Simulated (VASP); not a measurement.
**BP: single point with PBE**

BP, a slab with vacuum:

```xyz
2
Lattice="3.0970 0.0000 0.0000 -1.5485 2.6821 0.0000 0.0000 0.0000 28.0000" Properties=species:S:1:pos:R:3 pbc="T T T"
B     0.0000    1.7881   14.0000
P     1.5485    0.8940   14.0000
```

```
Program             : VASP 6.6.1
Task                : single point
Functional          : PBE
Potentials or basis : VASP PAW PBE potentials, release 64 (B, P)
Cutoff              : 420 eV
k mesh              : 12 × 12 × 1
Occupations         : gaussian, width 0.02 eV
Spin                : no spin polarisation
```

- Band gap on the k mesh: 0.78 eV

Levels at points of the mesh, in eV from the valence-band top:
```
           k point  band 1  band 2  band 3  band 4  band 5  band 6  band 7  band 8
(0.00, 0.00, 0.00)  -14.29   -4.64   -1.59   -1.59    3.52    4.68    4.95    4.97
(0.50, 0.00, 0.00)  -11.17   -8.74   -3.77   -1.21    1.37    3.19    7.96    8.92
```

Wall time 2.3 min on 1 thread of Intel Xeon 8259CL (shared host), peak memory 0.32 GiB.

Caveat: semilocal functionals underestimate gaps, and a narrow one can read as zero.
